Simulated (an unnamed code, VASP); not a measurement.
**GePt in VASP and in the unnamed code**

```
CELL_PARAMETERS angstrom
5.71900 0.00000 0.00000
0.00000 3.69700 0.00000
0.00000 0.00000 6.08400
ATOMIC_POSITIONS crystal
Ge 0.18500 0.25000 0.59000
Ge 0.31500 0.75000 0.09000
Ge 0.68500 0.25000 0.91000
Ge 0.81500 0.75000 0.41000
Pt 0.99950 0.25000 0.19080
Pt 0.50050 0.75000 0.69080
Pt 0.49950 0.25000 0.30920
Pt 0.00050 0.75000 0.80920
```

Alike in both runs: task single point; functional PBE; k mesh 4 × 6 × 4; occupations gaussian, width 0.1 eV; no spin polarisation.

|  | VASP | unnamed code |
| --- | --- | --- |
| version | VASP 6.6.1 | unnamed code |
| potentials or method | VASP PAW PBE potentials, release 64 (Ge_d, Pt) | scalar-relativistic, plane waves, PAW |
| plane-wave cutoff (eV) | 520 | 420 |
| valence electrons in the cell | 96 | 128 |

The unnamed code gave:

- gap on the k mesh at the Fermi level (eV): none
- pressure (GPa): 8.3
- traceless stress, the component that is largest in VASP (GPa): 0.40
- rms of the force components (eV/Å): 0.067

**Question.** Estimate VASP's values.

**Answer.** gap on the k mesh at the Fermi level (eV): none; pressure (GPa): 8.3; traceless stress, the component that is largest in VASP (GPa): 0.41; rms of the force components (eV/Å): 0.068.

Atom by atom the forces differ by 0.002 eV/Å (rms over components). A gap of «none» marks a metal or a gap that the smearing closes. With one functional, cell and mesh, what is left measures potentials, basis and numerics. VASP's potentials hold 96 valence electrons a cell and the unnamed code's 128, so a difference there can come from the potentials and not from the codes.

Spin-orbit coupling is off throughout.

Time and hardware:

- unnamed code: 6 s of wall time on 4 threads of an Arm Neoverse V1, started by `dft run input.yaml --threads 4 --pin off --max-ram 10240MiB --backend cpu --events-out ev --progress --plain --runs-dir out`.

Each run was timed once on a shared host, so it is rough. A time includes anything else that the run computed. The unnamed code was a development build.
